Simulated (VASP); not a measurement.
Runs of VASP 6.6.1 on Se. The structure is that of space group R-3 (No. 148), or close to it. The cells are those of the table. 

| task | cell | gap on the mesh (eV) | pressure (GPa) | largest force (eV/Å) |
| --- | --- | --- | --- | --- |
| electric field gradients | a = 6.679 Å, angles 115.3°, 6 atoms | 1.23 | 4.1 | 0.75 |
| electric field gradients | a = 6.746 Å, angles 115.3°, 6 atoms | 1.18 | 2.2 | 0.39 |
| single point | a = 6.746 Å, angles 115.3°, 6 atoms | 1.18 | 2.2 | 0.39 |
| electric field gradients | a = 6.587 Å, angles 115.3°, 6 atoms | 1.30 | (a) | 1.29 |

Alike in all rows: level PBE; potentials or basis VASP PAW PBE potentials, release 64 (Se); no spin polarisation; k mesh 6 × 6 × 6; cutoff (eV) 520; smearing fermi-dirac 0.01 eV.

Problem. Estimate the missing entries.

Solution. (a) 7.0.

Caveats: this functional lacks dispersion, which holds the molecules together, so the pressure and a relaxed volume are unreliable; the cell stands under pressure (at least some runs); forces of over 1 eV/Å act on the atoms, so gaps and moduli don't describe the material at rest (at least some runs).

A k mesh can miss the band edges, and the runs leave out spin-orbit coupling on Se.

Cost: 4 timed runs behind this (inputs of 6 atoms) took 1.9 to 2.9 min of wall time each, on one MPI rank of Intel Xeon 6975P-C (Granite Rapids) or Intel Xeon Platinum 8488C (Sapphire Rapids). Among them: PBE single point, 1.9 min. Launch command: `mpirun -np 1 vasp_std > vasp.out`. The hosts were shared with other jobs.
